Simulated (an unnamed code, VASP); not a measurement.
**One calculation of Ge, two programs**

INCAR

```
SYSTEM = Ge
PREC = Accurate
ENCUT = 520
EDIFF = 1E-6
ISMEAR = 0
SIGMA = 0.1
LREAL = .False.
LASPH = .True.
NELM = 60
ALGO = Normal
ISIF = 2
LWAVE = .False.
LCHARG = .False.
LDIPOL = .True.
IDIPOL = 3
DIPOL = 0.5 0.5 0.500
GGA = PE
IVDW = 12
NBANDS = 21
```

The input KPOINTS:

```
regular mesh
0
Gamma
  12 12 1
  0 0 0
```

File POSCAR:

```
Ge
1.0
    4.1590000000      0.0000000000      0.0000000000
   -2.0795000000      3.6017996543      0.0000000000
    0.0000000000      0.0000000000     28.0000000000
Ge
2
Direct
    0.3333333333      0.6666666667      0.5052321429
    0.6666666667      0.3333333333      0.4947678571
```

Input for the unnamed code:

```yaml
crystal:
  lattice:
    - [4.159, 0.0, 0.0]
    - [-2.0795, 3.6017996543, 0.0]
    - [0.0, 0.0, 28.0]
  atoms:
    - { symbol: Ge, position: [0.3333333333, 0.6666666667, 0.5052321429] }
    - { symbol: Ge, position: [0.6666666667, 0.3333333333, 0.4947678571] }
  periodic: [true, true, false]
basis:
  ecutwfc: 420
kpoints:
  mp_grid: { grid: [12, 12, 1] }
hamiltonian:
  xc: pbe
  pseudopotentials: { kind: paw, paw: { folder: soft_1 } }
  dispersion: d3bj
scf:
  occupations: { method: gaussian, width: 0.1 }
output:
  forces: true
  stress: true
  eigenvalues: true
```

Alike in both runs: task single point; functional PBE; dispersion D3(BJ); k mesh 12 × 12 × 1; occupations gaussian, width 0.1 eV; no spin polarisation.

|  | VASP | unnamed code |
| --- | --- | --- |
| version | VASP 6.6.1 | unnamed code |
| potentials or method | VASP PAW PBE potentials, release 64 (Ge_d) | scalar-relativistic, plane waves, PAW |
| plane-wave cutoff (eV) | 520 | 420 |
| valence electrons in the cell | 28 | 28 |

```tsv
	VASP	unnamed code	unnamed code less VASP
gap on the k mesh at the Fermi level (eV)	none	none	-
rms of the force components (eV/Å)	0.309	0.311	+0.0024
```

Atom by atom the forces differ by 0.002 eV/Å (rms over components). A gap of «none» marks a metal or a gap that the smearing closes.

How long it took:

- unnamed code: 15 s of wall time on 1 thread of an Arm Neoverse N1, started by `dft run input.yaml --threads 1 --pin off --max-ram 3072MiB --backend cpu --events-out ev --progress --plain --runs-dir out`.

Each run was timed once on a host shared with other jobs, which can slow it. A run may also have computed things that aren't shown. The unnamed code was a development build.
